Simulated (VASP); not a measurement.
# Pb (Fm-3m) in VASP: further runs

The runs below take Pb through single point, with PBE.

Program: VASP 6.6.1. These are calculated values, not measurements. Logs are shortened: lines on timing, memory, paths and dates and some standing lists are left out, and cuts for length are marked.

## 1. The cell of the first run

The structure is cubic, space group Fm-3m (No. 225). Conventional cell: a = 4.930 Å, b = 4.930 Å, c = 4.930 Å, α = 90.00°, β = 90.00°, γ = 90.00°. Within 4.6 Å of Pb (site symmetry m-3m) lie 12 Pb at 3.49 Å.

## 2. Single point, PBE

The input, INCAR:

```
SYSTEM = Pb
ALGO = Normal ; EDIFF = 1E-6
ENCUT = 500 ; GGA = PE
GGA_COMPAT = .FALSE. ; ISIF = 2
ISMEAR = 0 ; LASPH = .TRUE.
LCHARG = .TRUE. ; LELF = .TRUE.
LREAL = .FALSE. ; LVHAR = .TRUE.
LWAVE = .FALSE. ; NBANDS = 13
NELM = 120 ; PREC = Accurate
SIGMA = 0.1
```

The input, KPOINTS:

```
k-points
0
G
  6 6 6
  0 0 0
```

The input, POSCAR:

```
Pb
1.0
    0.0000000000      2.4650000000      2.4650000000
    2.4650000000      0.0000000000      2.4650000000
    2.4650000000      2.4650000000      0.0000000000
Pb
1
Direct
    0.0000000000      0.0000000000      0.0000000000
```

Potentials or basis: VASP PAW PBE potentials, release 64 (Pb_d).

Command:

```
> cat potpaw_PBE.64/Pb_d/POTCAR > POTCAR
> mpirun -np 1 vasp_std > vasp.out
```

OUTCAR:

```text
SYSTEM = Pb
   EDIFF = 1E-6
   ENCUT = 500
   GGA = PE
   ISIF = 2
   ISMEAR = 0
   LASPH = .TRUE.
   LREAL = .FALSE.
   NELM = 120
   PREC = Accurate

 ion  position               nearest neighbor table
   1  0.000  0.000  0.000-

  LATTYP: Found a face centered cubic cell.
 ALAT       =     4.9300000000

  Lattice vectors:

 A1 = (   0.0000000000,   2.4650000000,   2.4650000000)
 A2 = (   2.4650000000,   0.0000000000,   2.4650000000)
 A3 = (   2.4650000000,   2.4650000000,   0.0000000000)

Analysis of symmetry for initial positions (statically):
=====================================================================
 Subroutine PRICEL returns:
 Original cell was already a primitive cell.

 Routine SETGRP: Setting up the symmetry group for a
 face centered cubic supercell.

 Subroutine GETGRP returns: Found 48 space group operations
 (whereof 48 operations were pure point group operations)
 out of a pool of 48 trial point group operations.

The static configuration has the point symmetry O_h .

Analysis of symmetry for dynamics (positions and initial velocities):
=====================================================================
 Subroutine PRICEL returns:
 Original cell was already a primitive cell.

 Routine SETGRP: Setting up the symmetry group for a
 face centered cubic supercell.

 Subroutine GETGRP returns: Found 48 space group operations
 (whereof 48 operations were pure point group operations)
 out of a pool of 48 trial point group operations.

The dynamic configuration has the point symmetry O_h .

 Subroutine INISYM returns: Found 48 space group operations
 (whereof 48 operations are pure point group operations),
 and found     1 'primitive' translations

----------------------------------------------------------------------------------------

                                     Primitive cell

  volume of cell :      29.9558

  direct lattice vectors                    reciprocal lattice vectors
     0.000000000  2.465000000  2.465000000    -0.202839757  0.202839757  0.202839757
     2.465000000  0.000000000  2.465000000     0.202839757 -0.202839757  0.202839757
     2.465000000  2.465000000  0.000000000     0.202839757  0.202839757 -0.202839757

  length of vectors
     3.486036431  3.486036431  3.486036431     0.351328764  0.351328764  0.351328764

  position of ions in fractional coordinates (direct lattice)
     0.000000000  0.000000000  0.000000000

[... 72 lines left out ...]
   ISIF   =      2    stress and relaxation
   ISYM   =      2    0-nonsym 1-usesym 2-fastsym
   POTIM  = 0.5000    time-step for ionic-motion
   TEBEG  =    0.0;   TEEND  =   0.0 temperature during run
   PSTRESS=    0.0 pullay stress
   NELECT =      14.0000    total number of electrons
   NUPDOWN=      -1.0000    fix difference up-down
   EMIN   =  10.00;   EMAX   =-10.00  energy-range for DOS
   EFERMI =   0.00;   METHOD = LEGACY
   ISMEAR =     0;   SIGMA  =   0.10  broadening in eV -4-tet -1-fermi 0-gaus
   EFERMI_NEDOS =   21; number of points for ismear=-14 and -15
   IALGO  =     38    algorithm
   IMIX   =      4    mixing-type and parameters
     AMIX     =   0.40;   BMIX     =  1.00
     AMIX_MAG =   1.60;   BMIX_MAG =  1.00
  volume/ion in A,a.u.               =      29.96       202.15
  Fermi-wavevector in a.u.,A,eV,Ry     =   1.270449  2.400801 21.960358  1.614041
  Thomas-Fermi vector in A             =   2.403436
   LORBIT       =      0    0 simple, 1 ext, 2 COOP (PROOUT), +10 PAW based schemes
   GGA     = PE    functional components
   LHFCALC =     F    Hartree Fock is set to
   AEXX    =    0.0000 exact exchange contribution
   IVDW    =     0    specifies the selected vdW correction
   LEPSILON=     F    determine dielectric tensor
   LRPA    =     F    only Hartree local field effects (RPA)
 non-spin polarized calculation
 Gauss-broadening in eV      SIGMA  =   0.10
  energy-cutoff  :      500.00
  volume of cell :       29.96
 maximum number of plane-waves:       778
 NGX is ok and might be reduce to    28

 number of electron      13.9999999 magnetization

 Free energy of the ion-electron system (eV)
  ---------------------------------------------------
  ext. energy  EPLUGINS =         0.00000000
  ---------------------------------------------------
  free energy    TOTEN  =        -3.44410779 eV

  energy without entropy =       -3.43938361  energy(sigma->0) =       -3.44174570

 E-fermi :   7.5761     XC(G=0): -10.2337

 val. band max:        7.4336599166   @ k =   0.3333   0.3333   0.0000
 cond. band min:       7.6487250930   @ k =   0.3333   0.1667   0.0000
 fundamental gap:      0.2150651764
 Fermi energy:         7.5760603149

 k-point     1 :       0.0000    0.0000    0.0000
  band No.  band energies     occupation
      1      -9.6350      2.00000
      2      -9.6350      2.00000
      3      -9.6350      2.00000
      4      -9.4935      2.00000
      5      -9.4935      2.00000
      6      -4.4067      2.00000
      7      14.9444      0.00000
      8      14.9444      0.00000
      9      14.9444      0.00000
     10      17.1967      0.00000
     11      18.9412      0.00000
     12      20.0015      0.00000
     13      20.0015      0.00000
[... 226 lines left out ...]
  band No.  band energies     occupation
      1      -9.6923      2.00000
      2      -9.6559      2.00000
      3      -9.4477      2.00000
      4      -9.4195      2.00000
      5      -9.3146      2.00000
      6       0.8153      2.00000
      7       4.9944      2.00000
      8       7.3495      1.99864
      9       8.0105      0.00000
     10      16.3090      0.00000
     11      17.1758      0.00000
     12      22.3256      0.00000
     13      22.7516      0.00000

------------------------ aborting loop because EDIFF is reached ----------------------------------------

  FORCE on cell =-STRESS in cart. coord.  units (eV):
  Direction    XX          YY          ZZ          XY          YZ          ZX
  --------------------------------------------------------------------------------------
  -------------------------------------------------------------------------------------
  Total        0.7297855      0.7297855      0.7297855      0.0000000     -0.0000000      0.0000000
  in kB       39.0323813     39.0323813     39.0323813      0.0000000     -0.0000000      0.0000000
  external PRESSURE =      39.0323813 kB  Pullay stress =       0.0000000 kB

 VOLUME and BASIS-vectors are now :
 -----------------------------------------------------------------------------
  energy-cutoff  :      500.00
  volume of cell :       29.96
      direct lattice vectors                 reciprocal lattice vectors
     0.000000000  2.465000000  2.465000000    -0.202839757  0.202839757  0.202839757
     2.465000000  0.000000000  2.465000000     0.202839757 -0.202839757  0.202839757
     2.465000000  2.465000000  0.000000000     0.202839757  0.202839757 -0.202839757

 POSITION                                       TOTAL-FORCE (eV/Angst)
 -----------------------------------------------------------------------------------
      0.00000      0.00000      0.00000         0.000000      0.000000     -0.000000
 -----------------------------------------------------------------------------------
    total drift:                               -0.000000     -0.000000     -0.000000

  FREE ENERGIE OF THE ION-ELECTRON SYSTEM (eV)
  ---------------------------------------------------
  free  energy   TOTEN  =        -3.4441077917 eV

  energy  without entropy=       -3.4393836148  energy(sigma->0) =       -3.44174570
```

Run time: 11 s. Hardware: 1 thread of Intel Xeon 8259CL, shared host; peak memory 0.15 GiB.

Results:

```
Free energy            : -3.4441 eV
Pressure               : 3.9 GPa
Band gap on the k mesh : zero (bands 7 and 8 overlap by 9.09 eV)
```

Levels at points of the mesh, in eV from the Fermi level:
| k point | band 4 | band 5 | band 6 | band 7 | band 8 | band 9 | band 10 | band 11 |
| --- | --- | --- | --- | --- | --- | --- | --- | --- |
| (0.00, 0.00, 0.00) | -17.07 | -17.07 | -11.98 | 7.37 | 7.37 | 7.37 | 9.62 | 11.37 |
| (0.50, 0.00, 0.00) | -16.93 | -16.93 | -8.28 | -4.41 | 5.50 | 5.50 | 9.10 | 9.43 |
| (0.50, 0.50, 0.00) | -16.89 | -16.89 | -6.84 | -3.47 | 1.92 | 1.92 | 5.28 | 6.54 |

Caveat: the k points lie up to 0.37 Å⁻¹ apart, too coarse for converged energies and pressures of a metal; spin-orbit coupling is left out, which moves the levels of the heavy elements.

## 3. Single point, PBE

This run uses another cell than the first one, of 32.04 Å³/atom.

The input, INCAR:

```
PREC     = Accurate       # precision mode
ENCUT    = 500            # plane-wave cutoff, eV
EDIFF    = 1E-6           # SCF threshold, eV
ISMEAR   = 0              # smearing method
SIGMA    = 0.1            # smearing width, eV
LREAL    = F              # projectors in reciprocal space
LASPH    = T              # aspherical terms in the spheres
NELM     = 120            # most SCF steps
ALGO     = Normal         # electronic algorithm
ISIF     = 2              # what is computed and relaxed
LWAVE    = F              # write WAVECAR
LCHARG   = F              # write CHGCAR
GGA      = PE             # functional
NBANDS   = 13             # bands
GGA_COMPAT= F
```

The input, KPOINTS:

```
regular mesh
0
Gamma
  14 14 14
```

The input, POSCAR:

```
Pb
1.0
    0.0000000000      2.5209399871      2.5209399871
    2.5209399871      0.0000000000      2.5209399871
    2.5209399871      2.5209399871      0.0000000000
Pb
1
Direct
    0.0000000000      0.0000000000      0.0000000000
```

Potentials or basis: VASP PAW PBE potentials, release 64 (Pb_d).

Command:

```
> cat potpaw_PBE.64/Pb_d/POTCAR > POTCAR
> mpirun -np 1 vasp_std > vasp.out
```

Run time: 46 s. Hardware: 1 thread of Intel Xeon 8259CL, shared host; peak memory 0.18 GiB.

It converged, with:

* Free energy: -3.5689 eV
* Pressure: -0.1 GPa
* Band gap on the k mesh: zero (bands 7 and 8 overlap by 8.44 eV)

Levels at points of the mesh, in eV from the Fermi level:
```
           k point  band 3  band 4  band 5  band 6  band 7  band 8  band 9  band 10  band 11  band 12
(0.00, 0.00, 0.00)  -17.04  -16.92  -16.92  -11.40    6.98    6.98    6.98     9.72    10.64    12.08
(0.50, 0.00, 0.00)  -17.03  -16.81  -16.81   -8.09   -3.94    5.27    5.27     8.98     9.19    10.87
(0.50, 0.50, 0.00)  -16.82  -16.78  -16.78   -6.80   -3.06    1.98    1.98     5.22     6.47    17.94
```

Caveat: spin-orbit coupling is left out, which moves the levels of the heavy elements.

The gap in the log of VASP goes by the Fermi energy; the results here count the filled bands.